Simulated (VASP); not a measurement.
A run of VASP 6.6.1:

File INCAR:

```
SYSTEM = Sb2As
PREC = Accurate
ENCUT = 520
EDIFF = 1E-7
ISMEAR = 0
SIGMA = 0.1
LREAL = .False.
LASPH = .True.
NELM = 100
ALGO = Normal
ISIF = 2
LWAVE = .False.
LCHARG = .True.
GGA = PE
LELF = .True.
LVHAR = .True.
NBANDS = 14
```

The input KPOINTS:

```
Automatic mesh
0
Gamma
  12 12 12
  0 0 0
```

The input POSCAR:

```
Sb2As
1.0
    1.9944801559      1.1515136549      5.8288798277
   -1.9944801559      1.1515136549      5.8288798277
    0.0000000000     -2.3030273098      5.8288798277
Sb As
2 1
Direct
    0.2282018814      0.2282018814      0.2282018814
    0.4412165729      0.4412165729      0.4412165729
    0.9972815457      0.9972815457      0.9972815457
```

Potentials or basis: VASP PAW PBE potentials, release 64 (Sb, As).

Run with:

```console
$ cat potpaw_PBE.64/Sb/POTCAR potpaw_PBE.64/As/POTCAR > POTCAR
$ mpirun -np 1 vasp_std > vasp.out
```

Hardware: 1 thread of Intel Xeon 8259CL (shared host).

Q: Estimate the wall time of this run.

A: It took 5.6 min on 1 thread of Intel Xeon 8259CL (shared host), peak memory 0.48 GiB. Counts: scf iterations 12, k points 189.
